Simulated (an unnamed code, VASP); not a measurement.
BN in VASP and in the unnamed code

```xyz
4
Lattice="2.3885 0.0000 0.0000 -1.1942 2.0685 0.0000 0.0000 0.0000 6.5427" Properties=species:S:1:pos:R:3 pbc="T T T"
B     0.0000    1.3790    1.6357
B     1.1942    0.6895    4.9070
N     0.0000    1.3790    4.9070
N     1.1942    0.6895    1.6357
```

Alike in both runs: task single point; functional LDA; k mesh 12 × 12 × 4; occupations gaussian, width 0.05 eV; no spin polarisation.

|  | VASP | unnamed code |
| --- | --- | --- |
| version | VASP 6.6.1 | unnamed code |
| potentials or method | VASP PAW LDA potentials, release 64 (B, N), cutoff 520 eV | scalar-relativistic, plane waves, PAW |
| valence electrons in the cell | 16 | 16 |

The unnamed code gave:

| Property | Result |
| --- | --- |
| gap on the k mesh at the Fermi level (eV) | 4.27 |
| least direct gap on the mesh (eV) | 4.83 |

Problem. What did VASP give for the same quantities?

Solution. gap on the k mesh at the Fermi level (eV): 4.25; least direct gap on the mesh (eV): 4.81.

LDA's correlation is that of Perdew and Zunger in VASP and of Perdew and Wang (1992) in the unnamed code.

Run times:

|  | VASP | unnamed code |
| --- | --- | --- |
| wall time | not given | 1.3 s |
| run on | 1 core | 1 thread |
| processor | AMD EPYC 9R45 (Zen 5) | Intel Xeon 6975P-C (Granite Rapids) |
| launch command | `mpirun -np 1 vasp_std > vasp.out` | `dft run input.yaml --threads 1 --pin off --max-ram 2048MiB --backend cpu --events-out ev --progress --plain --runs-dir out` |

Each run was timed once on a host shared with other jobs, which can slow it. A time includes anything else that the run computed. The unnamed code was a development build.
